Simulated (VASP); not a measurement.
Here is a VASP 6.6.1 calculation.

Contents of POSCAR:

```
CdSe
1.0
    0.0000000000      3.0702710000      3.0702710000
    3.0702710000      0.0000000000      3.0702710000
    3.0702710000      3.0702710000      0.0000000000
Cd Se
1 1
Direct
    0.0000000000      0.0000000000      0.0000000000
    0.7500000000      0.7500000000      0.7500000000
```

Contents of INCAR.step1:

```
PREC = Accurate
ENCUT = 600
ISMEAR = 0
SIGMA = 0.02
LREAL = F
LASPH = T
NELM = 100
GGA = PE
ALGO = Normal
EDIFF = 1E-4
LWAVE = T
LCHARG = F
```

Contents of INCAR.step2:

```
PREC = Accurate
ENCUT = 600
EDIFF = 1E-6
ISMEAR = 0
SIGMA = 0.02
LREAL = F
LASPH = T
NELM = 100
ALGO = Normal
ISIF = 3
LWAVE = F
LCHARG = F
METAGGA = R2SCAN
LMIXTAU = T
IBRION = 2
NSW = 70
EDIFFG = -0.02
ISTART = 1
```

Contents of KPOINTS:

```
Automatic mesh
0
Gamma
  10 10 10
```

Potentials or basis: VASP PAW PBE potentials, release 64 (Cd, Se).

Launch:

```sh
$ cat potpaw_PBE.64/Cd/POTCAR potpaw_PBE.64/Se/POTCAR > POTCAR
$ cp INCAR.step1 INCAR
$ mpirun -np 1 vasp_std > vasp.out
$ cp INCAR.step2 INCAR
$ mpirun -np 1 vasp_std > vasp.out
```

(1) Predict the band gap on the k mesh.

## Answers

(1) 1.02 eV.

Caveat: the relaxation stopped at its first step, so nothing moved.

The r2SCAN cell relaxation behind this (2 atoms in its input) needed 78 s (wall time) on one MPI rank of Intel Xeon 6975P-C (Granite Rapids). The host was shared with other jobs.
